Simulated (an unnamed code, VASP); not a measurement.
**VMo3: VASP beside the unnamed code**

```
CELL_PARAMETERS angstrom
3.96047 0.00000 0.00000
0.00000 3.96047 0.00000
0.00000 0.00000 3.96047
ATOMIC_POSITIONS crystal
Mo 0.00000 0.50000 0.50000
Mo 0.50000 0.00000 0.50000
Mo 0.50000 0.50000 0.00000
V 0.00000 0.00000 0.00000
```

Alike in both runs: functional PBE; k mesh 12 × 12 × 12; occupations gaussian, width 0.1 eV; no spin polarisation.

The unnamed code relaxed the structure, and its values are those at the end. VASP's run is a single point on that final structure, the one shown.

|  | VASP | unnamed code |
| --- | --- | --- |
| version | VASP 6.6.1 | unnamed code |
| potentials or method | VASP PAW PBE potentials, release 64 (Mo_sv, V_sv) | scalar-relativistic, plane waves, PAW |
| plane-wave cutoff (eV) | 520 | 420 |
| valence electrons in the cell | 55 | 55 |

```tsv
	VASP	unnamed code	unnamed code less VASP
gap on the k mesh at the Fermi level (eV)	none	none	-
pressure (GPa)	0.4	0.0	-0.40
```

A gap of «none» marks a metal or a gap that the smearing closes.

Cost of the runs:

|  | VASP | unnamed code |
| --- | --- | --- |
| wall time | not given | 55 s |
| run on | 1 core | 1 thread |
| processor | Intel Xeon Platinum 8259CL (Skylake/Cascade Lake) | Arm Neoverse V2 |
| launch command | `mpirun -np 1 vasp_std > vasp.out` | `dft run input.yaml --threads 1 --pin off --max-ram 2560MiB --backend cpu --events-out ev --progress --plain --runs-dir out` |

Each run was timed once on a host shared with other jobs, which can slow it. The unnamed code's time covers its whole relaxation, of 5 steps. The unnamed code was a development build. These times show the scale of the cost.
